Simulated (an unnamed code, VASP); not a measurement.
**Two plane-wave programs on AlPt**

```
Al Pt
1.0
     4.86850    0.00000    0.00000
     0.00000    4.86850    0.00000
     0.00000    0.00000    4.86850
Al Pt
4 4
Direct
  0.84417 0.84417 0.84417
  0.65583 0.15583 0.34417
  0.34417 0.65583 0.15583
  0.15583 0.34417 0.65583
  0.15398 0.15398 0.15398
  0.34602 0.84602 0.65398
  0.65398 0.34602 0.84602
  0.84602 0.65398 0.34602
```

Alike in both runs: task single point; functional PBEsol; k mesh 8 × 8 × 8; occupations gaussian, width 0.15 eV; no spin polarisation.

|  | VASP | unnamed code |
| --- | --- | --- |
| version | VASP 6.6.1 | unnamed code |
| potentials or method | VASP PAW PBE potentials, release 64 (Al, Pt) | scalar-relativistic, plane waves, PAW |
| plane-wave cutoff (eV) | 520 | 420 |
| valence electrons in the cell | 52 | 84 |

|  | VASP | unnamed code | unnamed code less VASP |
| --- | --- | --- | --- |
| gap on the k mesh at the Fermi level (eV) | none | none | - |
| pressure (GPa) | -0.1 | 0.0 | +0.09 |
| rms of the force components (eV/Å) | 0.004 | 0.001 | -0.0024 |

VASP's potentials were made for PBE, not for PBEsol. Atom by atom the forces differ by 0.002 eV/Å (rms over components). A gap of «none» marks a metal or a gap that the smearing closes. VASP's potentials hold 52 valence electrons a cell and the unnamed code's 84, so a difference there can come from the potentials and not from the codes.

Neither program's run includes spin-orbit coupling.

How long it took:

- unnamed code: 20 s of wall time on 2 threads of an Arm Neoverse N1, started by `dft run input.yaml --threads 2 --pin off --max-ram 5120MiB --backend cpu --events-out ev --progress --plain --runs-dir out`.

Each time is that of a single run on a host shared with other jobs, which can slow it. A time includes anything else that the run computed. The unnamed code was a development build. These times show the scale of the cost.
